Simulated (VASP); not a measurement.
# Si (Fd-3m) in VASP: single point with r2SCAN

Aim: the single point of Si with r2SCAN.

Program: VASP 6.6.1. These are calculated values, not measurements. Logs are shortened: lines on timing, memory, paths and dates and some standing lists are left out, and cuts for length are marked.

## 1. The cell of the first run

It takes space group Fd-3m (No. 227, cubic). The conventional cell has a = 5.427 Å, b = 5.427 Å, c = 5.427 Å, α = 90.00°, β = 90.00°, γ = 90.00°. Within 3.1 Å of Si (site symmetry -43m) lie 4 Si at 2.35 Å.

## 2. Single point, r2SCAN

POSCAR

```
Si
1.0
    0.0000000000      2.7135600000      2.7135600000
    2.7135600000      0.0000000000      2.7135600000
    2.7135600000      2.7135600000      0.0000000000
Si
2
Direct
    0.2500000000      0.2500000000      0.2500000000
    1.0000000000      1.0000000000      1.0000000000
```

INCAR.step1

```
PREC     = Accurate       # precision mode
ENCUT    = 550            # plane-wave cutoff, eV
ISMEAR   = 0              # smearing method
SIGMA    = 0.01           # smearing width, eV
LREAL    = F              # projectors in reciprocal space
LASPH    = T              # aspherical terms in the spheres
NELM     = 120            # most SCF steps
NBANDS   = 11             # bands
GGA      = PE             # functional
ALGO     = Normal         # electronic algorithm
EDIFF    = 1E-5           # SCF threshold, eV
LWAVE    = T              # write WAVECAR
LCHARG   = F              # write CHGCAR
GGA_COMPAT= F
```

INCAR.step2

```
PREC     = Accurate       # precision mode
ENCUT    = 550            # plane-wave cutoff, eV
EDIFF    = 1E-6           # SCF threshold, eV
ISMEAR   = 0              # smearing method
SIGMA    = 0.01           # smearing width, eV
LREAL    = F              # projectors in reciprocal space
LASPH    = T              # aspherical terms in the spheres
NELM     = 120            # most SCF steps
ALGO     = Normal         # electronic algorithm
ISIF     = 2              # what is computed and relaxed
LWAVE    = F              # write WAVECAR
LCHARG   = F              # write CHGCAR
METAGGA  = R2SCAN         # meta-GGA
LMIXTAU  = T            
NBANDS   = 11             # bands
ISTART   = 1            
GGA_COMPAT= F
```

KPOINTS

```
Automatic mesh
0
Gamma
  7 7 7
```

Potentials or basis: VASP PAW PBE potentials, release 64 (Si).

On the command line:

```sh
$ cat potpaw_PBE.64/Si/POTCAR > POTCAR
$ cp INCAR.step1 INCAR
$ mpirun -np 1 vasp_std > vasp.out
$ cp INCAR.step2 INCAR
$ mpirun -np 1 vasp_std > vasp.out
```

OUTCAR:

```text
PREC = Accurate
   ENCUT = 550
   EDIFF = 1E-6
   ISMEAR = 0
   LREAL = F
   LASPH = T
   NELM = 120
   ISIF = 2
   METAGGA = R2SCAN
   ISTART = 1

 ion  position               nearest neighbor table
   1  0.250  0.250  0.250-   2 2.35   2 2.35   2 2.35   2 2.35
   2  0.000  0.000  0.000-   1 2.35   1 2.35   1 2.35   1 2.35

  LATTYP: Found a face centered cubic cell.
 ALAT       =     5.4271200000

  Lattice vectors:

 A1 = (   0.0000000000,   2.7135600000,   2.7135600000)
 A2 = (   2.7135600000,   0.0000000000,   2.7135600000)
 A3 = (   2.7135600000,   2.7135600000,   0.0000000000)

Analysis of symmetry for initial positions (statically):
=====================================================================
 Subroutine PRICEL returns:
 Original cell was already a primitive cell.

 Routine SETGRP: Setting up the symmetry group for a
 face centered cubic supercell.

 Subroutine GETGRP returns: Found 48 space group operations
 (whereof 24 operations were pure point group operations)
 out of a pool of 48 trial point group operations.

The static configuration has the point symmetry T_d .
 The point group associated with its full space group is O_h .

Analysis of symmetry for dynamics (positions and initial velocities):
=====================================================================
 Subroutine PRICEL returns:
 Original cell was already a primitive cell.

 Routine SETGRP: Setting up the symmetry group for a
 face centered cubic supercell.

 Subroutine GETGRP returns: Found 48 space group operations
 (whereof 24 operations were pure point group operations)
 out of a pool of 48 trial point group operations.

The dynamic configuration has the point symmetry T_d .
 The point group associated with its full space group is O_h .

 Subroutine INISYM returns: Found 48 space group operations
 (whereof 24 operations are pure point group operations),
 and found     1 'primitive' translations

----------------------------------------------------------------------------------------

                                     Primitive cell

  volume of cell :      39.9621

  direct lattice vectors                    reciprocal lattice vectors
     0.000000000  2.713560000  2.713560000    -0.184259792  0.184259792  0.184259792
     2.713560000  0.000000000  2.713560000     0.184259792 -0.184259792  0.184259792
     2.713560000  2.713560000  0.000000000     0.184259792  0.184259792 -0.184259792

  length of vectors
     3.837553354  3.837553354  3.837553354     0.319147321  0.319147321  0.319147321

  position of ions in fractional coordinates (direct lattice)
     0.250000000  0.250000000  0.250000000
     0.000000000  0.000000000  0.000000000

  ion indices of the primitive-cell ions
   primitive index   ion index
                 1           1
                 2           2

----------------------------------------------------------------------------------------

 KPOINTS: Automatic mesh

Automatic generation of k-mesh.
 Grid dimensions read from file:
 generate k-points for:    7    7    7

 Generating k-lattice:

  Cartesian coordinates                     Fractional coordinates (reciprocal lattice)
    -0.026322827  0.026322827  0.026322827     0.142857143  0.000000000  0.000000000
     0.026322827 -0.026322827  0.026322827     0.000000000  0.142857143  0.000000000
     0.026322827  0.026322827 -0.026322827     0.000000000  0.000000000  0.142857143

  Length of vectors
     0.045592474  0.045592474  0.045592474

  Shift w.r.t. Gamma in fractional coordinates (k-lattice)
     0.000000000  0.000000000  0.000000000

 Subroutine IBZKPT returns following result:
 ===========================================

 Found     20 irreducible k-points:

 Following reciprocal coordinates:
            Coordinates               Weight
  0.000000  0.000000  0.000000      1.000000
  0.142857  0.000000  0.000000      8.000000
  0.285714  0.000000  0.000000      8.000000
  0.428571  0.000000  0.000000      8.000000
  0.142857  0.142857  0.000000      6.000000
  0.285714  0.142857  0.000000     24.000000
[... 12 lines left out ...]
 -0.428571  0.428571  0.142857     24.000000
 -0.285714  0.428571  0.142857     24.000000
   k-points           NKPTS =     20   k-points in BZ     NKDIM =     20   number of bands    NBANDS=     11
   number of dos      NEDOS =    301   number of ions     NIONS =      2
   total plane-waves  NPLWV =  27000
   dimension x,y,z NGX =    30 NGY =   30 NGZ =   30
   dimension x,y,z NGXF=    60 NGYF=   60 NGZF=   60
   ions per type =               2
   NGX,Y,Z   is equivalent  to a cutoff of  13.00, 13.00, 13.00 a.u.
   NGXF,Y,Z  is equivalent  to a cutoff of  25.99, 25.99, 25.99 a.u.
 SYSTEM =  unknown system
   PREC   = accura    normal or accurate (medium, high low for compatibility)
   ISTART =      1    job   : 0-new  1-cont  2-samecut
   ICHARG =      0    charge: 1-file 2-atom 10-const
   ISPIN  =      1    spin polarized calculation?
   LNONCOLLINEAR =      F non collinear calculations
   LSORBIT =      F    spin-orbit coupling
   LASPH  =      T    aspherical Exc in radial PAW
   ENCUT  =  550.0 eV  40.42 Ry    6.36 a.u.   7.34  7.34  7.34*2*pi/ulx,y,z
   NELM   =    120;   NELMIN=  2; NELMDL=  0     # of ELM steps
   EDIFF  = 0.1E-05   stopping-criterion for ELM
   LREAL  =      F    real-space projection
   EDIFFG = 0.1E-04   stopping-criterion for IOM
   NSW    =      0    number of steps for IOM
   IBRION =     -1    ionic relax: 0-MD 1-quasi-New 2-CG
   NFREE  =      0    steps in history (QN), initial steepest desc. (CG)
   ISIF   =      2    stress and relaxation
   ISYM   =      2    0-nonsym 1-usesym 2-fastsym
   POTIM  = 0.5000    time-step for ionic-motion
   TEBEG  =    0.0;   TEEND  =   0.0 temperature during run
   PSTRESS=    0.0 pullay stress
   NELECT =       8.0000    total number of electrons
   NUPDOWN=      -1.0000    fix difference up-down
   EMIN   =  10.00;   EMAX   =-10.00  energy-range for DOS
   EFERMI =   0.00;   METHOD = LEGACY
   ISMEAR =     0;   SIGMA  =   0.01  broadening in eV -4-tet -1-fermi 0-gaus
   EFERMI_NEDOS =   21; number of points for ismear=-14 and -15
   IALGO  =     38    algorithm
   IMIX   =      4    mixing-type and parameters
     AMIX     =   0.40;   BMIX     =  1.00
     AMIX_MAG =   1.60;   BMIX_MAG =  1.00
  volume/ion in A,a.u.               =      19.98       134.84
  Fermi-wavevector in a.u.,A,eV,Ry     =   0.957684  1.809760 12.478691  0.917158
  Thomas-Fermi vector in A             =   2.086724
   LORBIT       =      0    0 simple, 1 ext, 2 COOP (PROOUT), +10 PAW based schemes
   METAGGA = R2SCAN    functional components
   LHFCALC =     F    Hartree Fock is set to
   AEXX    =    0.0000 exact exchange contribution
   IVDW    =     0    specifies the selected vdW correction
   LEPSILON=     F    determine dielectric tensor
   LRPA    =     F    only Hartree local field effects (RPA)
 non-spin polarized calculation
 Gauss-broadening in eV      SIGMA  =   0.01
  energy-cutoff  :      550.00
  volume of cell :       39.96
 maximum number of plane-waves:      1211
 NGX is ok and might be reduce to    30

 number of electron       8.0000000 magnetization

 Free energy of the ion-electron system (eV)
  ---------------------------------------------------
  ext. energy  EPLUGINS =         0.00000000
  ---------------------------------------------------
  free energy    TOTEN  =       -17.54144546 eV

  energy without entropy =      -17.54144546  energy(sigma->0) =      -17.54144546

 E-fermi :   5.8791     XC(G=0):  -9.8613

 val. band max:        5.7607758208   @ k =   0.0000   0.0000   0.0000
 cond. band min:       6.5305477084   @ k =   0.4286   0.4286   0.0000
 fundamental gap:      0.7697718876
 Fermi energy:         5.8790838455

 k-point     1 :       0.0000    0.0000    0.0000
  band No.  band energies     occupation
      1      -6.7796      2.00000
      2       5.7608      2.00000
      3       5.7608      2.00000
      4       5.7608      2.00000
      5       8.5195      0.00000
      6       8.5195      0.00000
      7       8.5195      0.00000
      8       9.7753      0.00000
      9      13.8867      0.00000
     10      13.8867      0.00000
     11      14.4715      0.00000

 k-point     2 :       0.1429    0.0000    0.0000
  band No.  band energies     occupation
      1      -6.4990      2.00000
      2       3.7767      2.00000
      3       5.3824      2.00000
      4       5.3824      2.00000
      5       8.5189      0.00000
      6       9.0735      0.00000
      7       9.0735      0.00000
      8      11.3872      0.00000
      9      13.3306      0.00000
     10      13.3306      0.00000
     11      15.4347      0.00000

 k-point     3 :       0.2857    0.0000    0.0000
  band No.  band energies     occupation
      1      -5.6903      2.00000
      2       1.0271      2.00000
      3       4.8334      2.00000
      4       4.8334      2.00000
      5       8.0171      0.00000
      6       9.5531      0.00000
      7       9.5531      0.00000
      8      13.6700      0.00000
      9      13.6700      0.00000
     10      13.8862      0.00000
     11      15.3936      0.00000
[... 211 lines left out ...]
 k-point    19 :      -0.4286    0.4286    0.1429
  band No.  band energies     occupation
      1      -3.2948      2.00000
      2      -1.2741      2.00000
      3       1.9871      2.00000
      4       2.4108      2.00000
      5       8.2240      0.00000
      6       8.6161      0.00000
      7      12.3897      0.00000
      8      15.0841      0.00000
      9      15.5076      0.00000
     10      17.5719      0.00000
     11      19.0755      0.00000

 k-point    20 :      -0.2857    0.4286    0.1429
  band No.  band energies     occupation
      1      -2.8316      2.00000
      2      -1.6959      2.00000
      3       1.3218      2.00000
      4       2.5103      2.00000
      5       8.7788      0.00000
      6      10.9622      0.00000
      7      11.8763      0.00000
      8      12.0082      0.00000
      9      15.4766      0.00000
     10      16.7144      0.00000
     11      19.8586      0.00000

------------------------ aborting loop because EDIFF is reached ----------------------------------------

  FORCE on cell =-STRESS in cart. coord.  units (eV):
  Direction    XX          YY          ZZ          XY          YZ          ZX
  --------------------------------------------------------------------------------------
  -------------------------------------------------------------------------------------
  Total        0.1787074      0.1787074      0.1787074     -0.0000000      0.0000000     -0.0000000
  in kB        7.1648108      7.1648108      7.1648108     -0.0000000      0.0000000     -0.0000000
  external PRESSURE =       7.1648108 kB  Pullay stress =       0.0000000 kB

 VOLUME and BASIS-vectors are now :
 -----------------------------------------------------------------------------
  energy-cutoff  :      550.00
  volume of cell :       39.96
      direct lattice vectors                 reciprocal lattice vectors
     0.000000000  2.713560000  2.713560000    -0.184259792  0.184259792  0.184259792
     2.713560000  0.000000000  2.713560000     0.184259792 -0.184259792  0.184259792
     2.713560000  2.713560000  0.000000000     0.184259792  0.184259792 -0.184259792

 POSITION                                       TOTAL-FORCE (eV/Angst)
 -----------------------------------------------------------------------------------
      1.35678      1.35678      1.35678         0.000000      0.000000      0.000000
      0.00000      0.00000      0.00000        -0.000000     -0.000000     -0.000000
 -----------------------------------------------------------------------------------
    total drift:                               -0.000000     -0.000000     -0.000000

  FREE ENERGIE OF THE ION-ELECTRON SYSTEM (eV)
  ---------------------------------------------------
  free  energy   TOTEN  =       -17.5414454644 eV

  energy  without entropy=      -17.5414454644  energy(sigma->0) =      -17.54144546
```

It took 65 s on 1 thread of Intel Xeon 8259CL, shared host; peak memory 0.16 GiB.

Results:

```yaml
Free_energy: -17.5414 eV
Pressure: 0.7 GPa
Band_gap_on_the_k_mesh: 0.77 eV (least direct gap 2.76 eV)
```

Caveat: the PAW data sets were made with another functional, which shifts forces and pressure a little; an odd mesh through Γ misses points on the zone boundary, where band edges can lie.
